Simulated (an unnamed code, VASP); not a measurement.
# One calculation of CsH, two programs

```
Cs H
1.0
     0.00000    3.18800    3.18800
     3.18800    0.00000    3.18800
     3.18800    3.18800    0.00000
Cs H
1 1
Direct
  0.00980 0.00980 0.99020
  0.50000 0.50000 0.50000
```

Change from the starting cell: all Cs atoms moved +0.062 Å, as atom 1 along Cartesian [0 0 1].

Alike in both runs: task single point; functional LDA; k mesh 8 × 8 × 8; occupations gaussian, width 0.05 eV; no spin polarisation.

|  | VASP | unnamed code |
| --- | --- | --- |
| version | VASP 6.6.1 | unnamed code |
| potentials or method | VASP PAW LDA potentials, release 64 (Cs_sv, H) | scalar-relativistic, plane waves, PAW |
| plane-wave cutoff (eV) | 520 | 420 |
| valence electrons in the cell | 10 | 10 |

The unnamed code gave:

| Item | Value |
| --- | --- |
| gap on the k mesh at the Fermi level (eV) | 1.96 |
| least direct gap on the mesh (eV) | 1.96 |
| pressure (GPa) | -1.2 |
| rms of the force components (eV/Å) | 0.016 |

**Question.** What did VASP give for the same quantities?

**Answer.** gap on the k mesh at the Fermi level (eV): 1.94; least direct gap on the mesh (eV): 1.94; pressure (GPa): -1.2; rms of the force components (eV/Å): 0.017.

LDA's correlation is that of Perdew and Zunger in VASP and of Perdew and Wang (1992) in the unnamed code. Atom by atom the forces differ by 0.000 eV/Å (rms over components).

Neither program's run includes spin-orbit coupling.

Run times:

|  | VASP | unnamed code |
| --- | --- | --- |
| wall time | not given | 1.9 s |
| run on | 1 core | 1 thread |
| processor | AMD EPYC 7R13 (Zen 3) | virtual AMD Turin (Zen 5) |
| launch command | `mpirun -np 1 vasp_std > vasp.out` | `dft run input.yaml --threads 1 --pin off --max-ram 2560MiB --backend cpu --events-out ev --progress --plain --runs-dir out` |

Each time is that of a single run on a host shared with other jobs, which can slow it. A run may also have computed things that aren't shown. The unnamed code was a development build. These times show the scale of the cost.
